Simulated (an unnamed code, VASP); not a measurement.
## Ti in VASP and in the unnamed code

Contents of POSCAR:

```
Ti
1.0
   -1.6410000000      1.6410000000      1.6410000000
    1.6410000000     -1.6410000000      1.6410000000
    1.6410000000      1.6410000000     -1.6410000000
Ti
1
Direct
    0.0000000000      0.0000000000      0.0000000000
```

The input INCAR.step1:

```
SYSTEM = Ti
ALGO     = Normal         ! electronic algorithm
EDIFF    = 1E-5           ! SCF threshold, eV
ENCUT    = 600            ! plane-wave cutoff, eV
GGA      = PE             ! functional
ISMEAR   = -1             ! smearing method
LASPH    = .True.         ! aspherical terms in the spheres
LCHARG   = .False.        ! write CHGCAR
LREAL    = .False.        ! projectors in reciprocal space
LWAVE    = .True.         ! write WAVECAR
NBANDS   = 12             ! bands
NELM     = 100            ! most SCF steps
PREC     = Accurate       ! precision mode
SIGMA    = 0.05           ! smearing width, eV
```

INCAR.step2

```
SYSTEM = Ti
AEXX     = 0.25           ! exact-exchange fraction
ALGO     = Normal         ! electronic algorithm
EDIFF    = 1E-6           ! SCF threshold, eV
EDIFFG   = -0.01          ! ionic threshold
ENCUT    = 600            ! plane-wave cutoff, eV
GGA      = PS             ! functional
IBRION   = 2              ! ionic algorithm
ISIF     = 3              ! what is computed and relaxed
ISMEAR   = -1             ! smearing method
ISTART   = 1            
LASPH    = .True.         ! aspherical terms in the spheres
LCHARG   = .False.        ! write CHGCAR
LHFCALC  = .True.         ! exact exchange
LREAL    = .False.        ! projectors in reciprocal space
LWAVE    = .False.        ! write WAVECAR
NELM     = 100            ! most SCF steps
NSW      = 60             ! ionic steps
PREC     = Accurate       ! precision mode
PRECFOCK = Normal       
SIGMA    = 0.05           ! smearing width, eV
```

File KPOINTS:

```
k-points
0
Gamma
  6 6 6
  0 0 0
```

Contents of input.yaml:

```yaml
crystal:
  lattice:
    - [-1.641, 1.641, 1.641]
    - [1.641, -1.641, 1.641]
    - [1.641, 1.641, -1.641]
  atoms:
    - { symbol: Ti, position: [0.0, 0.0, 0.0] }
hamiltonian:
  xc: { exchange: pbesol, correlation: pbesol, exx: { coeff: 0.25 } }
  pseudopotentials: { kind: paw }
kpoints:
  mp_grid: { grid: [6, 6, 6] }
scf:
  occupations: { method: fermi_dirac, width: 0.05 }
output:
  forces: true
  stress: true
relax:
  f_tol: 0.01
  max_steps: 40
  cell: { stress_tol: 0.05 }
```

Alike in both runs: task relaxation of cell and atoms; functional PBEsol-based global hybrid with a share of 0.25 of exact exchange; k mesh 6 × 6 × 6; occupations fermi-dirac, width 0.05 eV; no spin polarisation.

|  | VASP | unnamed code |
| --- | --- | --- |
| version | VASP 6.6.1 | unnamed code |
| potentials or method | VASP PAW PBE potentials, release 64 (Ti_sv) | unnamed-code PAW |
| plane-wave cutoff (eV) | 600 | 420 |
| valence electrons in the cell | 12 | 12 |

VASP gave:

```
gap on the k mesh at the Fermi level, each at its own relaxed structure (eV)  : none
relaxed volume (Å³/atom)                                                      : 16.81
relaxed length of the cell vector where the two differ most in proportion (Å) : 2.795
```

Q: Estimate the unnamed code's values.

A: gap on the k mesh at the Fermi level, each at its own relaxed structure (eV): none; relaxed volume (Å³/atom): 16.87; relaxed length of the cell vector where the two differ most in proportion (Å): 2.799.

VASP's potentials were made for PBE, not for PBEsol-based global hybrid. A gap of «none» marks a metal or a gap that the smearing closes.

The k mesh is coarse, so the values compare programs but aren't converged. Noted on the unnamed code's run: the plane-wave basis is chosen anew once the cell has moved, so the energies of steps on either side of that aren't comparable.

Time and hardware:

|  | VASP | unnamed code |
| --- | --- | --- |
| wall time | not given | 37 s |
| run on | 1 core | 2 threads |
| processor | Intel Xeon 8259CL | Intel Xeon at 2.7 GHz |
| launch command | `mpirun -np 1 vasp_std > vasp.out` | `dft run input.yaml --threads 2 --pin off --max-ram 5632MiB --backend cpu --events-out ev --progress --plain --runs-dir out` |

Each run was timed once on a shared host, so it is rough. The unnamed code's time covers its whole relaxation, of 5 steps. The unnamed code was a development build. These times show the scale of the cost.
